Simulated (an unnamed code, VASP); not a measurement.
**SnO2 in VASP and in the unnamed code**

```
Sn O
1.0
    -2.03654    2.03654    5.21992
     2.03654   -2.03654    5.21992
     2.03654    2.03654   -5.21992
Sn O
2 4
Direct
  0.75000 0.25000 0.50000
  0.00000 0.00000 0.00000
  0.80018 0.80018 0.00000
  0.94982 0.44982 0.50000
  0.19982 0.19982 0.00000
  0.55018 0.05018 0.50000
```

Alike in both runs: functional LDA; k mesh 10 × 10 × 10; occupations gaussian, width 0.05 eV; no spin polarisation.

The unnamed code relaxed the structure, and its values are those at the end. VASP's run is a single point on that final structure, the one shown.

|  | VASP | unnamed code |
| --- | --- | --- |
| version | VASP 6.6.1 | unnamed code |
| potentials or method | VASP PAW LDA potentials, release 64 (Sn_d, O) | scalar-relativistic, plane waves, PAW |
| plane-wave cutoff (eV) | 520 | 520 |
| valence electrons in the cell | 52 | 52 |

```csv
,VASP,unnamed code,unnamed code less VASP
gap on the k mesh at the Fermi level (eV),1.12,1.10,-0.021
least direct gap on the mesh (eV),1.40,1.38,-0.023
pressure (GPa),-9.7,-10.6,-0.89
rms of the force components (eV/Å),0.024,0.002,-0.0221
```

The unnamed code warns that its potentials were made for another functional, while VASP's fit it. LDA's correlation is that of Perdew and Zunger in VASP and of Perdew and Wang (1992) in the unnamed code. The unnamed code's warnings: stress scf threshold loose.

How long it took:

|  | VASP | unnamed code |
| --- | --- | --- |
| wall time | not given | 38 s |
| run on | 1 core | 2 threads |
| processor | AMD EPYC 9R45 (Zen 5) | Arm Neoverse V1 |
| launch command | `mpirun -np 1 vasp_std > vasp.out` | `dft run input.yaml --threads 2 --pin off --max-ram 4096MiB --backend cpu --events-out ev --progress --plain --runs-dir out` |

Each run was timed once on a shared host, so it is rough. The unnamed code's time covers its whole relaxation, of 4 steps. The unnamed code was a development build.
